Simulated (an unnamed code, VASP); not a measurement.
Two plane-wave programs on InSbTe3

The input INCAR:

```
PREC = Accurate
ENCUT = 600
EDIFF = 1E-6
ISMEAR = 0
SIGMA = 0.1
LREAL = False
LASPH = True
NELM = 80
ALGO = Normal
ISIF = 3
LWAVE = False
LCHARG = False
GGA = PE
IBRION = 2
NSW = 90
EDIFFG = -0.04
```

KPOINTS

```
regular mesh
0
Gamma
  4 4 4
```

POSCAR

```
InSbTe3
1.0
    5.1873383900      0.0000000000      0.0000000000
    0.0000000000      5.1873383900      0.0000000000
    0.0000000000      0.0000000000      5.1873383900
In Sb Te
1 1 3
Direct
    0.5000000000      0.5000000000      0.5000000000
    0.0000000000      0.0000000000      0.0000000000
    0.5000000000      0.0000000000      0.0000000000
    0.0000000000      0.5000000000      0.0000000000
    0.0000000000      0.0000000000      0.5000000000
```

Input for the unnamed code:

```yaml
crystal:
  lattice:
    - [5.18733839, 0.0, 0.0]
    - [0.0, 5.18733839, 0.0]
    - [0.0, 0.0, 5.18733839]
  atoms:
    - { symbol: In, position: [0.5, 0.5, 0.5] }
    - { symbol: Sb, position: [0.0, 0.0, 0.0] }
    - { symbol: Te, position: [0.5, 0.0, 0.0] }
    - { symbol: Te, position: [0.0, 0.5, 0.0] }
    - { symbol: Te, position: [0.0, 0.0, 0.5] }
basis:
  ecutwfc: 420
kpoints:
  mp_grid: { grid: [4, 4, 4] }
hamiltonian:
  xc: pbe
scf:
  occupations: { method: gaussian, width: 0.1 }
  lower_state_search: "off"
output:
  forces: true
  stress: true
  eigenvalues: true
relax:
  adjacent_minimum: "off"
  f_tol: 0.04
  max_steps: 70
  cell: { stress_tol: 0.4 }
```

Change from the starting cell: species swapped into the KMnF3 type (Pm-3m, No. 221).

Alike in both runs: task relaxation of cell and atoms; functional PBE; k mesh 4 × 4 × 4; occupations gaussian, width 0.1 eV; no spin polarisation.

```csv
,VASP,unnamed code
version,VASP 6.6.1,unnamed code
potentials or method,"VASP PAW PBE potentials, release 64 (In_d, Sb, Te), cutoff 600 eV","scalar-relativistic, plane waves, PAW"
valence electrons in the cell,36,76
```

VASP gave:

| Property | Result |
| --- | --- |
| gap on the k mesh at the Fermi level, each at its own relaxed structure (eV) | none |
| relaxed volume (Å³/atom) | 39.79 |
| relaxed length of the cell vector where the two differ most in proportion (Å) | 5.838 |

**Question.** Which values does the unnamed code return?

**Answer.** gap on the k mesh at the Fermi level, each at its own relaxed structure (eV): none; relaxed volume (Å³/atom): 39.17; relaxed length of the cell vector where the two differ most in proportion (Å): 5.807.

A gap of «none» marks a metal or a gap that the smearing closes. VASP's potentials hold 36 valence electrons a cell and the unnamed code's 76, so a difference there can come from the potentials and not from the codes.

Neither program's run includes spin-orbit coupling. Noted on VASP's run: the volume moved by over 15 %.

How long it took:

|  | unnamed code | VASP |
| --- | --- | --- |
| wall time | 63 s | not given |
| run on | 1 thread | 1 core |
| processor | Intel Xeon at 2.5 GHz (Skylake/Cascade Lake) | Intel Xeon 8259CL |
| launch command | `dft run input.yaml --threads 1 --pin off --max-ram 2560MiB --backend cpu --events-out ev --progress --plain --runs-dir out` | `mpirun -np 1 vasp_std > vasp.out` |

Each run was timed once on a shared host, so it is rough. The unnamed code's time covers its whole relaxation, of 6 steps. The unnamed code was a development build.
